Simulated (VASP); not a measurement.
# Ti in VASP: single point with PBE+D3(BJ)

Aim: the single point of Ti with PBE+D3(BJ).

Program: VASP 6.6.1. These are calculated values, not measurements. Logs are shortened: lines on timing, memory, paths and dates and some standing lists are left out, and cuts for length are marked.

**1. The cell of the first run**

The cell holds a slab with vacuum, 3 atoms: a = 2.894 Å, b = 2.894 Å, c = 28.477 Å, α = 90.00°, β = 90.00°, γ = 120.00°.

**2. Single point, PBE+D3(BJ)**

Input file INCAR:

```
ALGO     = Normal         # electronic algorithm
DIPOL    = 0.5 0.5 0.325
EDIFF    = 1E-6           # SCF threshold, eV
ENCUT    = 400            # plane-wave cutoff, eV
GGA      = PE             # functional
GGA_COMPAT= False        
IDIPOL   = 3            
ISIF     = 2              # what is computed and relaxed
ISMEAR   = 1              # smearing method
IVDW     = 12             # dispersion correction
LASPH    = True           # aspherical terms in the spheres
LCHARG   = False          # write CHGCAR
LDIPOL   = True         
LREAL    = False          # projectors in reciprocal space
LWAVE    = False          # write WAVECAR
NBANDS   = 25             # bands
NELM     = 120            # most SCF steps
NELMDL   = -8           
PREC     = Accurate       # precision mode
SIGMA    = 0.1            # smearing width, eV
```

Input file KPOINTS:

```
k-points
0
Gamma
  15 15 1
```

Input file POSCAR:

```
Ti
1.0
    2.8939869520      0.0000000000      0.0000000000
   -1.4469934760      2.5062662187      0.0000000000
    0.0000000000      0.0000000000     28.4769216780
Ti
3
Direct
    0.6666666667      0.3333333333      0.2458130861
    0.3333333333      0.6666666667      0.3222999869
    0.6666666667      0.3333333333      0.4059653977
```

Potentials or basis: VASP PAW PBE potentials, release 64 (Ti_sv).

On the command line:

```bash
$ cat potpaw_PBE.64/Ti_sv/POTCAR > POTCAR
$ mpirun -np 1 vasp_std > vasp.out
```

OUTCAR:

```text
EDIFF = 1E-6
   ENCUT = 400
   GGA = PE
   ISIF = 2
   ISMEAR = 1
   IVDW = 12
   LASPH = True
   LREAL = False
   NELM = 120
   NELMDL = -8
   PREC = Accurate
 IVDW          = 12

 ion  position               nearest neighbor table
   1  0.667  0.333  0.246-   2 2.75   2 2.75   2 2.75
   2  0.333  0.667  0.322-   1 2.75   1 2.75   1 2.75   3 2.91   3 2.91   3 2.91
   3  0.667  0.333  0.406-   2 2.91   2 2.91   2 2.91

  LATTYP: Found a hexagonal cell.
 ALAT       =     2.8939869520
 C/A-ratio  =     9.8400311233

  Lattice vectors:

 A1 = (   2.8939869520,   0.0000000000,   0.0000000000)
 A2 = (  -1.4469934760,   2.5062662187,   0.0000000000)
 A3 = (   0.0000000000,   0.0000000000,  28.4769216780)

Analysis of symmetry for initial positions (statically):
=====================================================================
 Subroutine PRICEL returns:
 Original cell was already a primitive cell.

 Routine SETGRP: Setting up the symmetry group for a
 hexagonal supercell.

 Subroutine GETGRP returns: Found  6 space group operations
 (whereof  6 operations were pure point group operations)
 out of a pool of 24 trial point group operations.

The static configuration has the point symmetry C_3v.

Analysis of symmetry for dynamics (positions and initial velocities):
=====================================================================
 Subroutine PRICEL returns:
 Original cell was already a primitive cell.

 Routine SETGRP: Setting up the symmetry group for a
 hexagonal supercell.

 Subroutine GETGRP returns: Found  6 space group operations
 (whereof  6 operations were pure point group operations)
 out of a pool of 24 trial point group operations.

The dynamic configuration has the point symmetry C_3v.

 Subroutine INISYM returns: Found  6 space group operations
 (whereof  6 operations are pure point group operations),
 and found     1 'primitive' translations

----------------------------------------------------------------------------------------

                                     Primitive cell

  volume of cell :     206.5460

  direct lattice vectors                    reciprocal lattice vectors
     2.893986952  0.000000000  0.000000000     0.345544060  0.199499956  0.000000000
    -1.446993476  2.506266219  0.000000000     0.000000000  0.398999912  0.000000000
     0.000000000  0.000000000 28.476921678     0.000000000  0.000000000  0.035116155

  length of vectors
     2.893986952  2.893986952 28.476921678     0.398999912  0.398999912  0.035116155

  position of ions in fractional coordinates (direct lattice)
[... 90 lines left out ...]
   TEBEG  =    0.0;   TEEND  =   0.0 temperature during run
   PSTRESS=    0.0 pullay stress
   NELECT =      36.0000    total number of electrons
   NUPDOWN=      -1.0000    fix difference up-down
   EMIN   =  10.00;   EMAX   =-10.00  energy-range for DOS
   EFERMI =   0.00;   METHOD = LEGACY
   ISMEAR =     1;   SIGMA  =   0.10  broadening in eV -4-tet -1-fermi 0-gaus
   EFERMI_NEDOS =   21; number of points for ismear=-14 and -15
   IALGO  =     38    algorithm
   IMIX   =      4    mixing-type and parameters
     AMIX     =   0.40;   BMIX     =  1.00
     AMIX_MAG =   1.60;   BMIX_MAG =  1.00
  volume/ion in A,a.u.               =      68.85       464.61
  Fermi-wavevector in a.u.,A,eV,Ry     =   0.914471  1.728100 11.377977  0.836258
  Thomas-Fermi vector in A             =   2.039102
   LORBIT       =      0    0 simple, 1 ext, 2 COOP (PROOUT), +10 PAW based schemes
   GGA     = PE    functional components
   LHFCALC =     F    Hartree Fock is set to
   AEXX    =    0.0000 exact exchange contribution
   IVDW    =    12    specifies the selected vdW correction
   LEPSILON=     F    determine dielectric tensor
   LRPA    =     F    only Hartree local field effects (RPA)
 non-spin polarized calculation
 Methfessel and Paxton  Order N= 1 SIGMA  =   0.10
  energy-cutoff  :      400.00
  volume of cell :      206.55
 maximum number of plane-waves:      3789
 NGX is ok and might be reduce to    20

 dipolmoment           0.000000      0.000000      0.005426 electrons x Angstroem

 number of electron      36.0000003 magnetization

 dipolmoment           0.000000      0.000000     -0.002586 electrons x Angstroem

 Free energy of the ion-electron system (eV)
  ---------------------------------------------------
  ext. energy  EPLUGINS =         0.00000000
  ---------------------------------------------------
  free energy    TOTEN  =       -21.60542159 eV

  energy without entropy =      -21.60124062  energy(sigma->0) =      -21.60402793

 E-fermi :  -1.1121     XC(G=0):  -3.5935

 val. band max:       -1.1347634331   @ k =   0.0667   0.0000   0.0000
 cond. band min:      -1.1082272473   @ k =   0.2667   0.0000   0.0000
 fundamental gap:      0.0265361858
 Fermi energy:        -1.1120799790

 k-point     1 :       0.0000    0.0000    0.0000
  band No.  band energies     occupation
      1     -57.9353      2.00000
      2     -57.8780      2.00000
      3     -57.6144      2.00000
      4     -34.4072      2.00000
      5     -34.2427      2.00000
      6     -33.8605      2.00000
[... 661 lines left out ...]
     24       1.5511      0.00000
     25       1.7146      0.00000

 [... further k-points ...]

------------------------ aborting loop because EDIFF is reached ----------------------------------------

 vacuum level on the upper side and lower side of the slab       (xc-potential included)        -0.039         0.024

 Edisp (eV)   -1.24259

 E8    (eV) :    -0.6173

  FORCE on cell =-STRESS in cart. coord.  units (eV):
  Direction    XX          YY          ZZ          XY          YZ          ZX
  --------------------------------------------------------------------------------------
  -------------------------------------------------------------------------------------
  Total      -1.89271    -1.89271    -1.26157     0.00000     0.00000     0.00000
  in kB     -14.68173   -14.68173    -9.78600     0.00000     0.00000     0.00000
  external pressure =      -13.05 kB  Pullay stress =        0.00 kB

 VOLUME and BASIS-vectors are now :
 -----------------------------------------------------------------------------
  energy-cutoff  :      400.00
  volume of cell :      206.55
      direct lattice vectors                 reciprocal lattice vectors
     2.893986952  0.000000000  0.000000000     0.345544060  0.199499956  0.000000000
    -1.446993476  2.506266219  0.000000000     0.000000000  0.398999912  0.000000000
     0.000000000  0.000000000 28.476921678     0.000000000  0.000000000  0.035116155

 POSITION                                       TOTAL-FORCE (eV/Angst)
 -----------------------------------------------------------------------------------
      1.44699      0.83542      7.00000        -0.000000      0.000000     -0.053729
     -0.00000      1.67084      9.17811         0.000000      0.000000      0.501717
      1.44699      0.83542     11.56064         0.000000     -0.000000     -0.447988
 -----------------------------------------------------------------------------------
    total drift:                                0.000000      0.000000      0.000642

  FREE ENERGIE OF THE ION-ELECTRON SYSTEM (eV)
  ---------------------------------------------------
  free  energy   TOTEN  =       -22.8480087446 eV

  energy  without entropy=      -22.8438277658  energy(sigma->0) =      -22.84661509

 vacuum level on the upper side and lower side of the slab         3.263         3.327
```

OSZICAR:

```text
N       E                     dE             d eps       ncg     rms          rms(c)
DAV:   1     0.298314617186E+03    0.29831E+03   -0.18849E+04  1838   0.112E+03
DAV:   2     0.213355716834E+02   -0.27698E+03   -0.27234E+03  1522   0.370E+02
DAV:   3    -0.191337412389E+02   -0.40469E+02   -0.39598E+02  2575   0.115E+02
DAV:   4    -0.255169492322E+02   -0.63832E+01   -0.63539E+01  2058   0.376E+01
[... 22 lines left out ...]
DAV:  27    -0.216053992974E+02   -0.25270E-04   -0.13197E-06  1104   0.553E-03    0.832E-04
DAV:  28    -0.216054140584E+02   -0.14761E-04   -0.71989E-07  1018   0.370E-03    0.142E-03
DAV:  29    -0.216054189810E+02   -0.49226E-05   -0.42299E-07   832   0.502E-03    0.644E-04
DAV:  30    -0.216054207514E+02   -0.17704E-05   -0.62811E-08   758   0.148E-03    0.563E-04
DAV:  31    -0.216054215945E+02   -0.84309E-06   -0.45899E-08   742   0.105E-03
   1 F= -.22848009E+02 E0= -.22846615E+02  d E =-.418098E-02
```

stdout:

```text
POSCAR found type information on POSCAR Ti
 POSCAR found :  1 types and       3 ions
 scaLAPACK will be used
 LDA part: xc-table for (Slater+PW92), standard interpolation
 POSCAR, INCAR and KPOINTS ok, starting setup
 FFT: planning ... GRIDC
 FFT: planning ... GRID_SOFT
 FFT: planning ... GRID
 WAVECAR not read
 entering main loop
```

Wall time 3.2 min (1 thread of Intel Xeon 8481C, shared host); peak memory 0.3 GiB.

Results:

```yaml
Free_energy: -22.8480 eV
Largest_force: 0.502 eV/Å
Band_gap_on_the_k_mesh: zero (bands 18 and 19 overlap by 0.82 eV)
Dispersion_energy_per_atom: -0.414 eV
```

Forces on the atoms (eV/Å):
```
Ti   0.000  0.000 -0.054
Ti   0.000  0.000  0.502
Ti   0.000  0.000 -0.448
```

Levels at points of the mesh, in eV from the Fermi level:
| k point | band 16 | band 17 | band 18 | band 19 | band 20 | band 21 |
| --- | --- | --- | --- | --- | --- | --- |
| (0.00, 0.00, 0.00) | -0.15 | -0.05 | 0.51 | 0.78 | 0.78 | 0.85 |

The gap in the log of VASP goes by the Fermi energy; the results here count the filled bands.